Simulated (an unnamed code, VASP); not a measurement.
# SnO2 in VASP and in the unnamed code

INCAR

```
PREC = Accurate
ENCUT = 520
EDIFF = 1E-6
ISMEAR = 0
SIGMA = 0.01
LREAL = F
LASPH = T
NELM = 60
ALGO = Normal
ISIF = 2
LWAVE = F
LCHARG = F
GGA = PS
NBANDS = 35
```

File KPOINTS:

```
regular mesh
0
Gamma
  12 12 2
```

Contents of POSCAR:

```
SnO2
1.0
    3.2519711666      0.0000000000      0.0000000000
   -1.6259855833      2.8162897585      0.0000000000
    0.0000000000      0.0000000000     10.8620247581
Sn O
2 4
Direct
    0.0000000000      0.0000000000      0.5000000000
    0.0000000000      0.0000000000      0.0000000000
    0.6666666667      0.3333333333      0.4058620000
    0.6666666667      0.3333333333      0.0941380000
    0.3333333333      0.6666666667      0.5941380000
    0.3333333333      0.6666666667      0.9058620000
```

Input for the unnamed code:

```yaml
crystal:
  lattice:
    - [3.251971166559872, 0.0, 0.0]
    - [-1.625985583279936, 2.816289758521611, 0.0]
    - [0.0, 0.0, 10.862024758116391]
  atoms:
    - { symbol: Sn, position: [0.0, 0.0, 0.5] }
    - { symbol: Sn, position: [0.0, 0.0, 0.0] }
    - { symbol: O, position: [0.6666666666666666, 0.3333333333333333, 0.405862] }
    - { symbol: O, position: [0.6666666666666666, 0.3333333333333333, 0.094138] }
    - { symbol: O, position: [0.3333333333333333, 0.6666666666666666, 0.594138] }
    - { symbol: O, position: [0.3333333333333333, 0.6666666666666666, 0.905862] }
basis:
  ecutwfc: 462.593566181796
kpoints:
  mp_grid:
    grid: [12, 12, 2]
hamiltonian:
  xc: pbesol
scf:
  occupations:
    method: fixed
output:
  stress: true
```

Alike in both runs: task single point; functional PBEsol; k mesh 12 × 12 × 2; no spin polarisation.

|  | VASP | unnamed code |
| --- | --- | --- |
| version | VASP 6.6.1 | unnamed code |
| potentials or method | VASP PAW PBE potentials, release 64 (Sn_d, O), cutoff 520 eV | plane waves, PAW |
| occupations | gaussian, width 0.01 eV | fixed |
| valence electrons in the cell | 52 | 52 |

```tsv
	VASP	unnamed code	unnamed code less VASP
pressure (GPa)	-6.1	-6.5	-0.45
traceless stress, the component that is largest in VASP (GPa)	2.91	3.22	+0.311
```

VASP's potentials were made for PBE, not for PBEsol.
